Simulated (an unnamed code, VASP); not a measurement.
**Two plane-wave programs on Mg2B3**

```xyz
10
Lattice="4.5082 0.0000 0.0000 0.0000 4.5082 0.0000 0.0000 0.0000 4.5529" Properties=species:S:1:pos:R:3 pbc="T T T"
Mg    3.3275    1.1807    0.0000
Mg    1.1807    3.3275    0.0000
Mg    1.1807    1.1807    2.2764
Mg    3.3275    3.3275    2.2764
B     2.2541    0.0000    3.4147
B     2.2541    0.0000    1.1382
B     0.0000    2.2541    3.4147
B     0.0000    2.2541    1.1382
B     0.0000    0.0000    3.4147
B     0.0000    0.0000    1.1382
```

Change from the starting cell: species swapped into the Ti2H3 type (P4_2/mcm, No. 132).

Alike in both runs: task relaxation of cell and atoms; functional PBE; k mesh 4 × 4 × 4; occupations gaussian, width 0.1 eV; no spin polarisation.

|  | VASP | unnamed code |
| --- | --- | --- |
| version | VASP 6.6.1 | unnamed code |
| potentials or method | VASP PAW PBE potentials, release 64 (Mg, B), cutoff 600 eV | scalar-relativistic, plane waves, PAW |
| valence electrons in the cell | 26 | 58 |

The unnamed code gave:

```
gap on the k mesh at the Fermi level, each at its own relaxed structure (eV) : none
relaxed volume (Å³/atom)                                                     : 14.06
relaxed cell length with the largest relative difference (Å)                 : 6.678
```

Task: Estimate VASP's values.

Result: gap on the k mesh at the Fermi level, each at its own relaxed structure (eV): none; relaxed volume (Å³/atom): 13.89; relaxed cell length with the largest relative difference (Å): 6.641.

A gap of «none» marks a metal or a gap that the smearing closes. VASP's potentials hold 26 valence electrons a cell and the unnamed code's 58, so a difference there can come from the potentials and not from the codes.

Noted on VASP's run: the volume moved by over 15 %.

Cost of the runs:

- unnamed code: 78 s of wall time on 1 thread of an Arm Neoverse V2, started by `dft run input.yaml --threads 1 --pin off --max-ram 2560MiB --backend cpu --events-out ev --progress --plain --runs-dir out`.

Each run was timed once on a host shared with other jobs, which can slow it. The unnamed code's time covers its whole relaxation, of 22 steps. The unnamed code was a development build. These times show the scale of the cost.
